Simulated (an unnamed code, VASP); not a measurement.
Two plane-wave programs on Ge

INCAR

```
PREC     = Accurate       # precision mode
ENCUT    = 410            # plane-wave cutoff, eV
EDIFF    = 1E-8           # SCF threshold, eV
ISMEAR   = -1             # smearing method
SIGMA    = 0.05           # smearing width, eV
LREAL    = F              # projectors in reciprocal space
LASPH    = T              # aspherical terms in the spheres
NELM     = 120            # most SCF steps
ALGO     = Normal         # electronic algorithm
ISIF     = 2              # what is computed and relaxed
LWAVE    = F              # write WAVECAR
LCHARG   = F              # write CHGCAR
GGA      = PE             # functional
LEFG     = T            
NBANDS   = 21             # bands
GGA_COMPAT= F
```

File KPOINTS:

```
regular mesh
0
Gamma
  10 10 10
```

The input POSCAR:

```
Ge
1.0
    0.0000000000      2.8287700000      2.7439069000
    2.8287700000      0.0000000000      2.7439069000
    2.8287700000      2.8287700000      0.0000000000
Ge
2
Direct
    0.5000000000      0.5000000000      0.5000000000
    0.7500000000      0.7500000000      0.7500000000
```

Input for the unnamed code:

```yaml
crystal:
  lattice:
    - [0.0, 2.82877, 2.7439069]
    - [2.82877, 0.0, 2.7439069]
    - [2.82877, 2.82877, 0.0]
  atoms:
    - { symbol: Ge, position: [0.5, 0.5, 0.5] }
    - { symbol: Ge, position: [0.75, 0.75, 0.75] }
kpoints:
  mp_grid: { grid: [10, 10, 10] }
scf:
  occupations: { method: fermi_dirac, width: 0.05 }
hamiltonian:
  xc: pbe
  pseudopotentials: { kind: paw }
output:
  forces: true
  stress: true
  eigenvalues: true
  efg: { contact_densities: true }
```

Change from the starting cell: zz strain of -3 %, PAW files.

Alike in both runs: task electric field gradients; functional PBE; k mesh 10 × 10 × 10; occupations fermi-dirac, width 0.05 eV; no spin polarisation.

```csv
,VASP,unnamed code
version,VASP 6.6.1,unnamed code
potentials or method,"VASP PAW PBE potentials, release 64 (Ge_d)","PAW with the unnamed code's default frozen-core files, scalar-relativistic"
plane-wave cutoff (eV),410,420
valence electrons in the cell,28,28
```

The unnamed code gave:

```
size of Vzz on the site where it differs most (V/Å²) : 1.3
```

Problem. Estimate VASP's values.

Solution. Size of Vzz on the site where it differs most (V/Å²): 1.0.

Time and hardware:

- unnamed code: 4.3 s of wall time on 1 thread of an Arm Neoverse V2, started by `dft run input.yaml --threads 1 --pin off --max-ram 3072MiB --backend cpu --events-out ev --progress --plain --runs-dir out`.

Each time is that of a single run on a shared host, so it is rough. A run may also have computed things that aren't shown. The unnamed code was a development build.
